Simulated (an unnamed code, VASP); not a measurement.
## Mg3Si2N in VASP and in the unnamed code

```
Mg Si N
1.0
     3.38661    0.00000    0.00000
     0.00000    3.38661    0.00000
     0.00000    0.00000    7.42219
Mg Si N
3 2 1
Cartesian
  1.6933 1.6933 0.0000
  0.0000 1.6933 2.8353
  1.6933 0.0000 4.5869
  0.0000 1.6933 5.4479
  1.6933 0.0000 1.9743
  0.0000 0.0000 0.0000
```

Change from the starting cell: species swapped into the Hf2CuSb3 type (P-4m2, No. 115).

Alike in both runs: task single point; functional PBE; k mesh 6 × 6 × 4; occupations gaussian, width 0.1 eV; no spin polarisation.

|  | VASP | unnamed code |
| --- | --- | --- |
| version | VASP 6.6.1 | unnamed code |
| potentials or method | VASP PAW PBE potentials, release 64 (Mg, Si, N) | scalar-relativistic, plane waves, PAW |
| plane-wave cutoff (eV) | 520 | 420 |
| valence electrons in the cell | 19 | 43 |

|  | VASP | unnamed code | unnamed code less VASP |
| --- | --- | --- | --- |
| gap on the k mesh at the Fermi level (eV) | none | none | - |
| pressure (GPa) | 13.1 | 13.2 | +0.12 |
| traceless stress, the component that is largest in VASP (GPa) | 3.75 | 3.74 | -0.018 |
| rms of the force components (eV/Å) | 0.299 | 0.297 | -0.0020 |

Atom by atom the forces differ by 0.002 eV/Å (rms over components). A gap of «none» marks a metal or a gap that the smearing closes. VASP's potentials hold 19 valence electrons a cell and the unnamed code's 43, so a difference there can come from the potentials and not from the codes.

Time and hardware:

|  | VASP | unnamed code |
| --- | --- | --- |
| wall time | not given | 8.5 s |
| run on | 1 core | 1 thread |
| processor | Intel Xeon Platinum 8375C (Ice Lake) | Intel Xeon at 2.5 GHz (Skylake/Cascade Lake) |
| launch command | `mpirun -np 1 vasp_std > vasp.out` | `dft run input.yaml --threads 1 --pin off --max-ram 2560MiB --backend cpu --events-out ev --progress --plain --runs-dir out` |

Each time is that of a single run on a host shared with other jobs, which can slow it. A run may also have computed things that aren't shown. The unnamed code was a development build. These times show the scale of the cost.
